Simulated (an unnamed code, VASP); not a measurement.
**One calculation of CrCdC4N4, two programs**

Contents of INCAR:

```
SYSTEM = CrCdC4N4
ALGO     = Normal         ! electronic algorithm
EDIFF    = 1E-6           ! SCF threshold, eV
ENCUT    = 520            ! plane-wave cutoff, eV
GGA      = PE             ! functional
ISIF     = 2              ! what is computed and relaxed
ISMEAR   = 0              ! smearing method
ISPIN    = 2              ! spin polarisation
LASPH    = .TRUE.         ! aspherical terms in the spheres
LCHARG   = .TRUE.         ! write CHGCAR
LELF     = .TRUE.         ! ELF
LMAXMIX  = 4              ! l up to which the mixer works
LORBIT   = 11             ! projections on sites
LREAL    = .FALSE.        ! projectors in reciprocal space
LVHAR    = .TRUE.       
LWAVE    = .FALSE.        ! write WAVECAR
MAGMOM   = 3 0 0 0 0 0 0 0 0 0 ! initial moments
NBANDS   = 45             ! bands
NELM     = 150            ! most SCF steps
PREC     = Accurate       ! precision mode
SIGMA    = 0.1            ! smearing width, eV
```

KPOINTS

```
k-points
0
G
  4 4 4
  0 0 0
```

Contents of POSCAR:

```
CrCdC4N4
1.0
    6.0055975000      0.0000000000      0.0000000000
    0.0000000000      6.0055975000      0.0000000000
    0.0000000000      0.0000000000      6.0055975000
Cr Cd C N
1 1 4 4
Direct
    0.5000000000      0.5000000000      0.5000000000
    0.0000000000      0.0000000000      0.0000000000
    0.1923668500      0.1923668500      0.1923668500
    0.1923668500      0.8076331500      0.8076331500
    0.8076331500      0.1923668500      0.8076331500
    0.8076331500      0.8076331500      0.1923668500
    0.3048452200      0.3048452200      0.3048452200
    0.3048452200      0.6951547800      0.6951547800
    0.6951547800      0.3048452200      0.6951547800
    0.6951547800      0.6951547800      0.3048452200
```

Input for the unnamed code:

```yaml
crystal:
  lattice:
    - [6.0055975, 0.0, 0.0]
    - [0.0, 6.0055975, 0.0]
    - [0.0, 0.0, 6.0055975]
  atoms:
    - { symbol: Cr, position: [0.5, 0.5, 0.5], spin: 3.0 }
    - { symbol: Cd, position: [0.0, 0.0, 0.0] }
    - { symbol: C, position: [0.19236685, 0.19236685, 0.19236685] }
    - { symbol: C, position: [0.19236685, 0.80763315, 0.80763315] }
    - { symbol: C, position: [0.80763315, 0.19236685, 0.80763315] }
    - { symbol: C, position: [0.80763315, 0.80763315, 0.19236685] }
    - { symbol: "N", position: [0.30484522, 0.30484522, 0.30484522] }
    - { symbol: "N", position: [0.30484522, 0.69515478, 0.69515478] }
    - { symbol: "N", position: [0.69515478, 0.30484522, 0.69515478] }
    - { symbol: "N", position: [0.69515478, 0.69515478, 0.30484522] }
basis:
  ecutwfc: 420
kpoints:
  mp_grid: { grid: [4, 4, 4] }
hamiltonian:
  xc: pbe
scf:
  occupations: { method: gaussian, width: 0.1 }
  lower_state_search: "off"
output:
  forces: true
  stress: true
  eigenvalues: true
  populations: true
magnetization:
  spin_polarized: true
```

Alike in both runs: task single point; functional PBE; k mesh 4 × 4 × 4; occupations gaussian, width 0.1 eV; collinear spin.

|  | VASP | unnamed code |
| --- | --- | --- |
| version | VASP 6.6.1 | unnamed code |
| potentials or method | VASP PAW PBE potentials, release 64 (Cr_pv, Cd, C, N) | scalar-relativistic, plane waves, PAW |
| plane-wave cutoff (eV) | 520 | 420 |
| valence electrons in the cell | 60 | 70 |

The unnamed code gave:

- gap on the k mesh at the Fermi level (eV): none
- pressure (GPa): 5.0
- rms of the force components (eV/Å): 1.053
- net moment per atom (μB): 0.40
- size of the moment on the site where the two differ most (μB): 2.86

Q: Which values does VASP return?

A: gap on the k mesh at the Fermi level (eV): none; pressure (GPa): 5.6; rms of the force components (eV/Å): 0.977; net moment per atom (μB): 0.40; size of the moment on the site where the two differ most (μB): 3.38.

Site moments also hang on the region over which each program counts them. Atom by atom the forces differ by 0.153 eV/Å (rms over components). A gap of «none» marks a metal or a gap that the smearing closes. VASP's potentials hold 60 valence electrons a cell and the unnamed code's 70, so a difference there can come from the potentials and not from the codes.

Noted on VASP's run: the standard files for N, O and F lose accuracy on very short bonds.

Run times:

- unnamed code: 14 s of wall time on 1 thread of an AMD EPYC 9R14 (Zen 4), started by `dft run input.yaml --threads 1 --pin off --max-ram 2560MiB --backend cpu --events-out ev --progress --plain --runs-dir out`.

Each run was timed once on a host shared with other jobs, which can slow it. A run may also have computed things that aren't shown. The unnamed code was a development build. These times show the scale of the cost.
